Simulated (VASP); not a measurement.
# SiC12 in VASP: further runs

SiC12 is run at these levels: PBE; tasks: single point.

All numbers are computed with VASP 6.6.1; they aren't measurements. Logs are shortened: lines on timing, memory, paths and dates and some standing lists are left out, and cuts for length are marked.

**1. The cell of the first run**

The cell holds a slab with vacuum, 13 atoms: a = 4.933 Å, b = 8.872 Å, c = 20.291 Å, α = 90.00°, β = 90.00°, γ = 97.99°.

**2. Single point, PBE**

File INCAR:

```
PREC = Accurate
ENCUT = 520
EDIFF = 1E-7
ISMEAR = 0
SIGMA = 0.1
LREAL = F
LASPH = T
NELM = 60
ALGO = Normal
ISIF = 2
LWAVE = F
LCHARG = F
LDIPOL = T
IDIPOL = 3
DIPOL = 0.5 0.5 0.327
GGA = PE
NBANDS = 38
```

File KPOINTS:

```
regular mesh
0
Gamma
  6 3 1
```

File POSCAR:

```
SiC12
1.0
    4.9326910638      0.0000000000      0.0000000000
   -1.2331727659      8.7858796652      0.0000000000
    0.0000000000      0.0000000000     20.2907143276
C Si
12 1
Direct
    0.0197005045      0.0788020181      0.1971345087
    0.5197005045      0.0788020181      0.1971345087
    0.2746256306      0.0985025226      0.2311704171
    0.7746256306      0.0985025226      0.2311704171
    0.2844758829      0.1379035317      0.2992422339
    0.7844758829      0.1379035317      0.2992422339
    0.0392966974      0.1571967136      0.3324023517
    0.5392966974      0.1571967136      0.3324023517
    0.0496769426      0.1987212268      0.4035397394
    0.5496769426      0.1987212268      0.4035397394
    0.3040736089      0.2163107297      0.4332382875
    0.8040736089      0.2163107297      0.4332382875
    0.5540736089      0.4663107297      0.4526472669
```

Potentials or basis: VASP PAW PBE potentials, release 64 (C, Si).

Command:

```sh
$ cat potpaw_PBE.64/C/POTCAR potpaw_PBE.64/Si/POTCAR > POTCAR
$ mpirun -np 1 vasp_std > vasp.out
```

OUTCAR:

```text
PREC = Accurate
   ENCUT = 520
   EDIFF = 1E-7
   ISMEAR = 0
   LREAL = F
   LASPH = T
   NELM = 60
   ISIF = 2
   GGA = PE

 ion  position               nearest neighbor table
   1  0.020  0.079  0.197-   3 1.42   4 1.42
   2  0.520  0.079  0.197-   4 1.42   3 1.42
   3  0.275  0.099  0.231-   1 1.42   2 1.42   5 1.42
   4  0.775  0.099  0.231-   2 1.42   1 1.42   6 1.42
   5  0.284  0.138  0.299-   8 1.41   7 1.41   3 1.42
   6  0.784  0.138  0.299-   7 1.41   8 1.41   4 1.42
   7  0.039  0.157  0.332-   6 1.41   5 1.41   9 1.49
   8  0.539  0.157  0.332-   5 1.41   6 1.41  10 1.49
   9  0.050  0.199  0.404-  11 1.38  12 1.38   7 1.49
  10  0.550  0.199  0.404-  12 1.38  11 1.38   8 1.49  13 2.57
  11  0.304  0.216  0.433-   9 1.38  10 1.38  13 2.42
  12  0.804  0.216  0.433-  10 1.38   9 1.38
  13  0.554  0.466  0.453-  11 2.42  10 2.57

  LATTYP: Found a simple monoclinic cell.
 ALAT       =     4.9326910638
 B/A-ratio  =     4.1135181720
 C/A-ratio  =     1.7986126829
 COS(beta)  =    -0.1389960175

  Lattice vectors:

 A1 = (   4.9326910638,   0.0000000000,   0.0000000000)
 A2 = (   0.0000000000,   0.0000000000, -20.2907143276)
 A3 = (  -1.2331727659,   8.7858796652,   0.0000000000)

Analysis of symmetry for initial positions (statically):
=====================================================================
 Subroutine PRICEL returns:
 Original cell was already a primitive cell.

 Routine SETGRP: Setting up the symmetry group for a
 simple monoclinic supercell.

 Subroutine GETGRP returns: Found  1 space group operations
 (whereof  1 operations were pure point group operations)
 out of a pool of  4 trial point group operations.

The static configuration has the point symmetry C_1 .

Analysis of symmetry for dynamics (positions and initial velocities):
=====================================================================
 Subroutine PRICEL returns:
 Original cell was already a primitive cell.

 Routine SETGRP: Setting up the symmetry group for a
 simple monoclinic supercell.

 Subroutine GETGRP returns: Found  1 space group operations
 (whereof  1 operations were pure point group operations)
 out of a pool of  4 trial point group operations.

The dynamic configuration has the point symmetry C_1 .

 Subroutine INISYM returns: Found  1 space group operations
 (whereof  1 operations are pure point group operations),
 and found     1 'primitive' translations

----------------------------------------------------------------------------------------

                                     Primitive cell

  volume of cell :     879.3596

  direct lattice vectors                    reciprocal lattice vectors
     4.932691064  0.000000000  0.000000000     0.202729096  0.028454749  0.000000000
    -1.233172766  8.785879665  0.000000000     0.000000000  0.113818996  0.000000000
     0.000000000  0.000000000 20.290714328     0.000000000  0.000000000  0.049283627

  length of vectors
     4.932691064  8.872000708 20.290714328     0.204716289  0.113818996  0.049283627

  position of ions in fractional coordinates (direct lattice)
     0.019700505  0.078802018  0.197134509
     0.519700505  0.078802018  0.197134509
     0.274625631  0.098502523  0.231170417
     0.774625631  0.098502523  0.231170417
     0.284475883  0.137903532  0.299242234
     0.784475883  0.137903532  0.299242234
     0.039296697  0.157196714  0.332402352
     0.539296697  0.157196714  0.332402352
     0.049676943  0.198721227  0.403539739
     0.549676943  0.198721227  0.403539739
     0.304073609  0.216310730  0.433238287
     0.804073609  0.216310730  0.433238287
     0.554073609  0.466310730  0.452647267

  ion indices of the primitive-cell ions
   primitive index   ion index
                 1           1
                 2           2
                 3           3
                 4           4
                 5           5
                 6           6
                 7           7
                 8           8
                 9           9
                10          10
                11          11
                12          12
                13          13

----------------------------------------------------------------------------------------

 KPOINTS: regular mesh

Automatic generation of k-mesh.
 Grid dimensions read from file:
 generate k-points for:    6    3    1

 Generating k-lattice:

  Cartesian coordinates                     Fractional coordinates (reciprocal lattice)
     0.033788183  0.004742458  0.000000000     0.166666667  0.000000000  0.000000000
     0.000000000  0.037939665  0.000000000     0.000000000  0.333333333  0.000000000
     0.000000000  0.000000000  0.049283627     0.000000000  0.000000000  1.000000000

  Length of vectors
     0.034119382  0.037939665  0.049283627

  Shift w.r.t. Gamma in fractional coordinates (k-lattice)
     0.000000000  0.000000000  0.000000000

 Subroutine IBZKPT returns following result:
 ===========================================

 Found     10 irreducible k-points:

 Following reciprocal coordinates:
            Coordinates               Weight
  0.000000  0.000000  0.000000      1.000000
  0.166667 -0.000000  0.000000      2.000000
  0.333333 -0.000000  0.000000      2.000000
  0.500000 -0.000000  0.000000      1.000000
  0.000000  0.333333  0.000000      2.000000
  0.166667  0.333333  0.000000      2.000000
  0.333333  0.333333  0.000000      2.000000
  0.500000  0.333333  0.000000      2.000000
 -0.333333  0.333333  0.000000      2.000000
 -0.166667  0.333333  0.000000      2.000000
   k-points           NKPTS =     10   k-points in BZ     NKDIM =     10   number of bands    NBANDS=     38
   number of dos      NEDOS =    301   number of ions     NIONS =     13
   total plane-waves  NPLWV = 448000
   dimension x,y,z NGX =    40 NGY =   70 NGZ =  160
   dimension x,y,z NGXF=    80 NGYF=  140 NGZF=  320
   ions per type =              12   1
   NGX,Y,Z   is equivalent  to a cutoff of  13.48, 13.12, 13.11 a.u.
   NGXF,Y,Z  is equivalent  to a cutoff of  26.96, 26.23, 26.22 a.u.
 SYSTEM =  unknown system
   PREC   = accura    normal or accurate (medium, high low for compatibility)
   ISTART =      0    job   : 0-new  1-cont  2-samecut
   ICHARG =      2    charge: 1-file 2-atom 10-const
   ISPIN  =      1    spin polarized calculation?
   LNONCOLLINEAR =      F non collinear calculations
   LSORBIT =      F    spin-orbit coupling
   LASPH  =      T    aspherical Exc in radial PAW
   ENCUT  =  520.0 eV  38.22 Ry    6.18 a.u.   9.17 16.50 37.73*2*pi/ulx,y,z
   NELM   =     60;   NELMIN=  2; NELMDL= -5     # of ELM steps
   EDIFF  = 0.1E-06   stopping-criterion for ELM
   LREAL  =      F    real-space projection
   EDIFFG = 0.1E-05   stopping-criterion for IOM
   NSW    =      0    number of steps for IOM
   IBRION =     -1    ionic relax: 0-MD 1-quasi-New 2-CG
   NFREE  =      0    steps in history (QN), initial steepest desc. (CG)
   ISIF   =      2    stress and relaxation
   ISYM   =      2    0-nonsym 1-usesym 2-fastsym
   POTIM  = 0.5000    time-step for ionic-motion
   TEBEG  =    0.0;   TEEND  =   0.0 temperature during run
   PSTRESS=    0.0 pullay stress
   NELECT =      52.0000    total number of electrons
   NUPDOWN=      -1.0000    fix difference up-down
   EMIN   =  10.00;   EMAX   =-10.00  energy-range for DOS
   EFERMI =   0.00;   METHOD = LEGACY
   ISMEAR =     0;   SIGMA  =   0.10  broadening in eV -4-tet -1-fermi 0-gaus
   EFERMI_NEDOS =   21; number of points for ismear=-14 and -15
   IALGO  =     38    algorithm
   IMIX   =      4    mixing-type and parameters
     AMIX     =   0.40;   BMIX     =  1.00
     AMIX_MAG =   1.60;   BMIX_MAG =  1.00
  volume/ion in A,a.u.               =      67.64       456.48
  Fermi-wavevector in a.u.,A,eV,Ry     =   0.637804  1.205274  5.534764  0.406794
  Thomas-Fermi vector in A             =   1.702933
   LORBIT       =      0    0 simple, 1 ext, 2 COOP (PROOUT), +10 PAW based schemes
   GGA     = PE    functional components
   LHFCALC =     F    Hartree Fock is set to
   AEXX    =    0.0000 exact exchange contribution
   IVDW    =     0    specifies the selected vdW correction
   LEPSILON=     F    determine dielectric tensor
   LRPA    =     F    only Hartree local field effects (RPA)
 non-spin polarized calculation
 Gauss-broadening in eV      SIGMA  =   0.10
  energy-cutoff  :      520.00
  volume of cell :      879.36
 maximum number of plane-waves:     23724
 NGX is ok and might be reduce to    40
   NGX = 19   NGY = 33   NGZ = 75

 dipolmoment           0.000000      0.000000      0.183034 electrons x Angstroem

 number of electron      52.0000001 magnetization

 dipolmoment           0.000000      0.000000     -0.299670 electrons x Angstroem

 Free energy of the ion-electron system (eV)
  ---------------------------------------------------
  ext. energy  EPLUGINS =         0.00000000
  ---------------------------------------------------
  free energy    TOTEN  =      -101.84684220 eV

  energy without entropy =     -101.79577795  energy(sigma->0) =     -101.82131007

 E-fermi :  -3.8094     XC(G=0):  -2.3687

 val. band max:       -3.8096533101   @ k =   0.1667   0.3333   0.0000
 cond. band min:      -3.8087858008   @ k =  -0.1667   0.3333   0.0000
 fundamental gap:      0.0008675093
 Fermi energy:        -3.8093997100

 k-point     1 :       0.0000    0.0000    0.0000
  band No.  band energies     occupation
      1     -22.4912      2.00000
      2     -20.8640      2.00000
      3     -18.5348      2.00000
      4     -18.3386      2.00000
      5     -18.2576      2.00000
      6     -16.6611      2.00000
[... 30 lines left out ...]
     37       1.3716      0.00000
     38       1.9011      0.00000
[... 367 lines left out ...]
     37       1.4266      0.00000
     38       1.8022      0.00000

------------------------ aborting loop because EDIFF is reached ----------------------------------------

 vacuum level on the upper side and lower side of the slab       (xc-potential included)        -0.650         0.567

  FORCE on cell =-STRESS in cart. coord.  units (eV):
  Direction    XX          YY          ZZ          XY          YZ          ZX
  --------------------------------------------------------------------------------------
  -------------------------------------------------------------------------------------
  Total        2.4252889     -8.3167229      2.6341939      0.0457913      0.7267683     -0.0189933
  in kB        4.4188327    -15.1529193      4.7994539      0.0834309      1.3241588     -0.0346055
  external PRESSURE =      -1.9782109 kB  Pullay stress =       0.0000000 kB

 VOLUME and BASIS-vectors are now :
 -----------------------------------------------------------------------------
  energy-cutoff  :      520.00
  volume of cell :      879.36
      direct lattice vectors                 reciprocal lattice vectors
     4.932691064  0.000000000  0.000000000     0.202729096  0.028454749  0.000000000
    -1.233172766  8.785879665  0.000000000     0.000000000  0.113818996  0.000000000
     0.000000000  0.000000000 20.290714328     0.000000000  0.000000000  0.049283627

 POSITION                                       TOTAL-FORCE (eV/Angst)
 -----------------------------------------------------------------------------------
     -0.00000      0.69235      4.00000        -0.038130      0.570233      1.901288
      2.46635      0.69235      4.00000         0.037246      0.466078      1.937029
      1.23317      0.86543      4.69061         0.009848     -0.902348     -3.495624
      3.69952      0.86543      4.69061        -0.011161     -0.883686     -3.284786
      1.23317      1.21160      6.07184         0.108450      0.348485      1.362145
      3.69952      1.21160      6.07184        -0.112055      0.331717      1.218203
     -0.00001      1.38111      6.74468        -0.116042     -0.333622      0.722051
      2.46633      1.38111      6.74468         0.118341     -0.167916      0.173126
     -0.00002      1.74594      8.18811        -0.404103     -0.485043     -1.213261
      2.46633      1.74594      8.18811         0.476854     -0.799658     -2.341811
      1.23315      1.90048      8.79071         0.462467      3.667679      1.756425
      3.69950      1.90048      8.79071        -0.556151      2.195609      1.258921
      2.15803      4.09695      9.18454         0.024434     -4.007528      0.006293
 -----------------------------------------------------------------------------------
    total drift:                                0.000129     -0.000158      0.000210

  FREE ENERGIE OF THE ION-ELECTRON SYSTEM (eV)
  ---------------------------------------------------
  free  energy   TOTEN  =      -101.8468421969 eV

  energy  without entropy=     -101.7957779482  energy(sigma->0) =     -101.82131007

 vacuum level on the upper side and lower side of the slab         0.891         2.141
```

Wall time 17 min (1 thread of Intel Xeon Platinum 8488C (Sapphire Rapids), shared host); peak memory 0.97 GiB.

Results:

| Quantity | Value |
| --- | --- |
| Free energy | -101.8468 eV |
| Largest force | 4.093 eV/Å |
| Band gap on the k mesh | zero (bands 26 and 27 overlap by 0.07 eV) |

Forces on the atoms (eV/Å):
```
C   -0.038  0.570  1.901
C    0.037  0.466  1.937
C    0.010 -0.902 -3.496
C   -0.011 -0.884 -3.285
C    0.108  0.348  1.362
C   -0.112  0.332  1.218
C   -0.116 -0.334  0.722
C    0.118 -0.168  0.173
C   -0.404 -0.485 -1.213
C    0.477 -0.800 -2.342
C    0.462  3.668  1.756
C   -0.556  2.196  1.259
Si   0.024 -4.008  0.006
```

Levels at points of the mesh, in eV from the Fermi level:
| k point | band 23 | band 24 | band 25 | band 26 | band 27 | band 28 | band 29 | band 30 |
| --- | --- | --- | --- | --- | --- | --- | --- | --- |
| (0.00, 0.00, 0.00) | -1.49 | -0.80 | -0.33 | -0.10 | 0.13 | 0.53 | 0.90 | 1.53 |
| (0.50, 0.00, 0.00) | -1.82 | -0.96 | -0.64 | -0.07 | -0.07 | 0.64 | 0.90 | 2.24 |

**3. Single point, PBE**

File INCAR:

```
SYSTEM = SiC12
  PREC = Accurate
  ENCUT = 520
  EDIFF = 1E-7
  ISMEAR = 0
  SIGMA = 0.1
  LREAL = .False.
  LASPH = .True.
  NELM = 80
  ALGO = Normal
  ISIF = 2
  LWAVE = .False.
  LCHARG = .False.
  LDIPOL = .True.
  IDIPOL = 3
  DIPOL = 0.5 0.5 0.332
  GGA = PE
  NBANDS = 38
```

File KPOINTS:

```
Automatic mesh
0
Gamma
  6 3 1
  0 0 0
```

Changes to POSCAR since step 2:

```diff
@@ -20,2 +20,2 @@
     0.8040736089      0.2163107297      0.4332382875
-    0.5540736089      0.4663107297      0.4526472669
+    0.6790736089      0.2163107297      0.5173291437
```

Potentials or basis: VASP PAW PBE potentials, release 64 (C, Si).

Command:

```sh
$ cat potpaw_PBE.64/C/POTCAR potpaw_PBE.64/Si/POTCAR > POTCAR
$ mpirun -np 1 vasp_std > vasp.out
```

Wall time 17 min (1 thread of Intel Xeon Platinum 8488C (Sapphire Rapids), shared host); peak memory 0.99 GiB.

Results (log left out):

```yaml
Free_energy: -104.1987 eV
Largest_force: 4.165 eV/Å
Band_gap_on_the_k_mesh: zero (filled and empty bands overlap)
```

Forces in eV/Å, atoms in the order of the input:
```
C    0.126  0.466  2.108
C   -0.108  0.529  2.007
C    0.037 -0.834 -3.518
C   -0.041 -0.906 -3.641
C    0.009  0.346  1.397
C    0.010  0.382  1.431
C    0.244  0.232  0.586
C   -0.225 -0.060  0.292
C    1.282 -0.218 -1.399
C   -1.244 -0.760 -3.901
C    1.219  0.264  2.225
C   -0.260  0.419  2.436
Si  -1.047  0.140 -0.023
```

Levels at points of the mesh, in eV from the Fermi level:
| k point | band 24 | band 25 | band 26 | band 27 | band 28 | band 29 |
| --- | --- | --- | --- | --- | --- | --- |
| (0.00, 0.00, 0.00) | -0.61 | -0.31 | -0.14 | 0.33 | 0.93 | 1.22 |
| (0.50, 0.00, 0.00) | -1.59 | -0.70 | -0.06 | -0.04 | 1.05 | 2.40 |

**4. Single point, PBE**

File INCAR:

```
PREC = Accurate ; ENCUT = 520
EDIFF = 1E-6 ; ISMEAR = 0
SIGMA = 0.1 ; LREAL = F
LASPH = T ; NELM = 60
ALGO = Normal ; ISIF = 2
LWAVE = F ; LCHARG = F
LDIPOL = T ; IDIPOL = 3
DIPOL = 0.5 0.5 0.327 ; GGA = PE
NBANDS = 38
```

File KPOINTS:

```
Automatic mesh
0
Gamma
  6 3 1
```

Changes to POSCAR since step 3:

```diff
@@ -20,2 +20,2 @@
     0.8040736089      0.2163107297      0.4332382875
-    0.6790736089      0.2163107297      0.5173291437
+    0.5540736089      0.9663107297      0.4578627470
```

Command:

```sh
$ cat potpaw_PBE.64/C/POTCAR potpaw_PBE.64/Si/POTCAR > POTCAR
$ mpirun -np 1 vasp_std > vasp.out
```

Wall time 12 min (1 thread of Intel Xeon Platinum 8488C (Sapphire Rapids), shared host); peak memory 0.97 GiB.

Results (log left out):

| Quantity | Value |
| --- | --- |
| Free energy | -100.9910 eV |
| Largest force | 3.549 eV/Å |

Forces in eV/Å, atoms in the order of the input:
```
C    0.046  0.356  1.784
C   -0.067  0.335  1.813
C    0.024 -0.698 -3.200
C    0.001 -0.779 -3.463
C   -0.025  0.344  1.280
C   -0.008  0.376  1.456
C    0.213  0.644  0.187
C   -0.163  0.202 -0.243
C    0.347 -0.244 -1.217
C   -0.537 -0.416 -2.006
C    0.025 -1.180  1.353
C    0.125 -2.375  2.233
Si   0.020  3.435  0.023
```

Levels at points of the mesh, in eV from the Fermi level:
| k point | band 24 | band 25 | band 26 | band 27 | band 28 | band 29 |
| --- | --- | --- | --- | --- | --- | --- |
| (0.00, 0.00, 0.00) | -0.58 | -0.32 | -0.25 | 0.17 | 0.73 | 0.83 |
| (0.50, 0.00, 0.00) | -0.48 | -0.23 | -0.07 | -0.05 | 0.59 | 0.69 |

(Continued in part 2 of 2.)
